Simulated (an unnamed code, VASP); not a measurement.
AgBr in VASP and in the unnamed code

```xyz
2
Lattice="0.0000 2.9207 2.9207 2.9207 0.0000 2.9207 2.9207 2.9207 0.0000" Properties=species:S:1:pos:R:3 pbc="T T T"
Ag    0.0000    0.0000    0.0000
Br    2.9207    2.9207    2.9207
```

Alike in both runs: functional PBE; k mesh 8 × 8 × 8; occupations gaussian, width 0.02 eV; no spin polarisation.

The unnamed code relaxed the structure, and its values are those at the end. VASP's run is a single point on that final structure, the one shown.

```csv
,VASP,unnamed code
version,VASP 6.6.1,unnamed code
potentials or method,"VASP PAW PBE potentials, release 64 (Ag, Br)","scalar-relativistic, plane waves, PAW"
plane-wave cutoff (eV),500,420
valence electrons in the cell,18,26
```

|  | VASP | unnamed code | unnamed code less VASP |
| --- | --- | --- | --- |
| gap on the k mesh at the Fermi level (eV) | 0.69 | 0.69 | +0.001 |
| least direct gap on the mesh (eV) | 2.44 | 2.44 | +0.001 |
| pressure (GPa) | 0.0 | 0.0 | +0.03 |

The functional is the same, so the differences come from potentials, cutoffs and numerics. VASP's potentials hold 18 valence electrons a cell and the unnamed code's 26, so a difference there can come from the potentials and not from the codes.

Time and hardware:

- unnamed code: 5.2 s of wall time on 1 thread of an AMD EPYC 7R43 (Zen 3), started by `dft run input.yaml --threads 1 --pin off --max-ram 3072MiB --backend cpu --events-out ev --progress --plain --runs-dir out`.

Each time is that of a single run on a shared host, so it is rough. The unnamed code's time covers its whole relaxation, of 5 steps. The unnamed code was a development build.
